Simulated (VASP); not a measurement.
Si:

```
Si
1.0
     3.23118    0.00000    0.00000
     0.00000    3.23118    0.00000
     0.00000    0.00000    6.09034
Si
4
Direct
  0.00000 0.50000 0.00000
  0.50000 0.00000 0.50000
  0.00000 0.00000 0.25000
  0.00000 0.00000 0.75000
```

The cell was generated, and may not be a known phase.

```yaml
Program: VASP 6.6.1
Task: relaxation of cell and atoms
Functional: PBE
Potentials_or_basis: VASP PAW PBE potentials, release 64 (Si)
Cutoff: 500 eV
k_mesh: 6 × 6 × 4
Occupations: gaussian, width 0.1 eV
Spin: no spin polarisation
```

At the start: pressure 28.8 GPa; volume 15.90 Å³/atom.

How do energy, volume and symmetry change on relaxing?

Over 7 steps the energy falls by 294.1 meV/atom and the volume is 19.97 Å³/atom (+25.6 %); space group P4_2/mmc (No. 131, to 0.1 Å) before and after.

Step by step:
| step | energy change (eV) | largest force (eV/Å) | pressure (GPa) | volume (Å³) |
| --- | --- | --- | --- | --- |
| 1 | 0.0000 | 0.0000 | 28.77 | 63.59 |
| 2 | -0.5414 | 0.0000 | -9.54 | 93.58 |
| 3 | -1.1268 | 0.0000 | 0.11 | 78.56 |
| 4 | -1.1271 | 0.0000 | 0.46 | 78.24 |
| 5 | -1.1666 | 0.0000 | 0.32 | 79.15 |
| 6 | -1.1762 | 0.0000 | 0.19 | 79.91 |
| 7 | -1.1762 | 0.0000 | 0.20 | 79.86 |

Final structure:
```yaml
crystal:
  lattice:
    - [3.52136, 0.00000, 0.00000]
    - [0.00000, 3.52136, 0.00000]
    - [0.00000, 0.00000, 6.44061]
  atoms:
    - { symbol: Si, position: [0.00000, 0.50000, 0.00000] }
    - { symbol: Si, position: [0.50000, 0.00000, 0.50000] }
    - { symbol: Si, position: [0.00000, 0.00000, 0.25000] }
    - { symbol: Si, position: [0.00000, 0.00000, 0.75000] }
```

Caveat: the volume moved by over 15 % at a fixed basis, so the end points are rough.

The PBE cell relaxation behind this (4 atoms in its input) took 65 s of wall time on one MPI rank of Intel Xeon 8481C. The command was `mpirun -np 1 vasp_std > vasp.out`. The host was shared, so the time is rough.
